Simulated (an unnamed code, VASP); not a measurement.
# Ta2Cr in VASP and in the unnamed code

File INCAR:

```
PREC = Accurate
ENCUT = 600
EDIFF = 1E-6
ISMEAR = 0
SIGMA = 0.1
LREAL = False
LASPH = True
NELM = 150
ALGO = Fast
ISIF = 3
LWAVE = False
LCHARG = False
ISPIN = 2
MAGMOM = 0 0 0 0 0.98 0.98
LORBIT = 11
LMAXMIX = 4
GGA = PE
IBRION = 2
NSW = 90
EDIFFG = -0.04
```

File KPOINTS:

```
regular mesh
0
Gamma
  4 4 4
```

POSCAR

```
Ta2Cr
1.0
    0.0000000000      3.5693151817      3.5693151817
    3.5693151817      0.0000000000      3.5693151817
    3.5693151817      3.5693151817      0.0000000000
Ta Cr
4 2
Direct
    0.6250000000      0.6250000000      0.6250000000
    0.1250000000      0.6250000000      0.6250000000
    0.6250000000      0.6250000000      0.1250000000
    0.6250000000      0.1250000000      0.6250000000
    0.0000000000      0.0000000000      0.0000000000
    0.2500000000      0.2500000000      0.2500000000
```

Input for the unnamed code:

```yaml
crystal:
  lattice:
    - [0.0, 3.5693151817, 3.5693151817]
    - [3.5693151817, 0.0, 3.5693151817]
    - [3.5693151817, 3.5693151817, 0.0]
  atoms:
    - { symbol: Ta, position: [0.625, 0.625, 0.625] }
    - { symbol: Ta, position: [0.125, 0.625, 0.625] }
    - { symbol: Ta, position: [0.625, 0.625, 0.125] }
    - { symbol: Ta, position: [0.625, 0.125, 0.625] }
    - { symbol: Cr, position: [0.0, 0.0, 0.0], spin: 0.98 }
    - { symbol: Cr, position: [0.25, 0.25, 0.25], spin: 0.98 }
basis:
  ecutwfc: 420
kpoints:
  mp_grid: { grid: [4, 4, 4] }
hamiltonian:
  xc: pbe
scf:
  occupations: { method: gaussian, width: 0.1 }
  lower_state_search: "off"
output:
  forces: true
  stress: true
  eigenvalues: true
  populations: true
magnetization:
  spin_polarized: true
relax:
  adjacent_minimum: "off"
  f_tol: 0.04
  max_steps: 70
  cell: { stress_tol: 0.4 }
```

Alike in both runs: task relaxation of cell and atoms; functional PBE; k mesh 4 × 4 × 4; occupations gaussian, width 0.1 eV; collinear spin.

```csv
,VASP,unnamed code
version,VASP 6.6.1,unnamed code
potentials or method,"VASP PAW PBE potentials, release 64 (Ta_pv, Cr_pv), cutoff 600 eV","scalar-relativistic, plane waves, PAW"
valence electrons in the cell,68,80
```

The unnamed code gave:

| Quantity | Value |
| --- | --- |
| gap on the k mesh at the Fermi level, each at its own relaxed structure (eV) | none |
| net moment per atom (μB) | 0.16 |
| size of the moment on the site where the two differ most (μB) | 0.95 |
| relaxed volume (Å³/atom) | 17.79 |
| relaxed length of the cell vector where the two differ most in proportion (Å) | 5.325 |

Problem. Which values does VASP return?

Solution. gap on the k mesh at the Fermi level, each at its own relaxed structure (eV): none; net moment per atom (μB): 0.92; size of the moment on the site where the two differ most (μB): 3.05; relaxed volume (Å³/atom): 18.66; relaxed length of the cell vector where the two differ most in proportion (Å): 5.410.

The net moments are unlike, so the other rows may belong to different states. Site moments also hang on the region over which each program counts them. A gap of «none» marks a metal or a gap that the smearing closes. VASP's potentials hold 68 valence electrons a cell and the unnamed code's 80, so a difference there can come from the potentials and not from the codes.

The k mesh is coarse, so the values compare programs but aren't converged. Neither program's run includes spin-orbit coupling. Noted on VASP's run: the volume moved by over 15 %.

Cost of the runs:

|  | VASP | unnamed code |
| --- | --- | --- |
| wall time | not given | 31 s |
| run on | 1 core | 1 thread |
| processor | Intel Xeon 8259CL | Arm Neoverse V2 |
| launch command | `mpirun -np 1 vasp_std > vasp.out` | `dft run input.yaml --threads 1 --pin off --max-ram 2560MiB --backend cpu --events-out ev --progress --plain --runs-dir out` |

Each time is that of a single run on a shared host, so it is rough. The unnamed code's time covers its whole relaxation, of 5 steps. The unnamed code was a development build. These times show the scale of the cost.
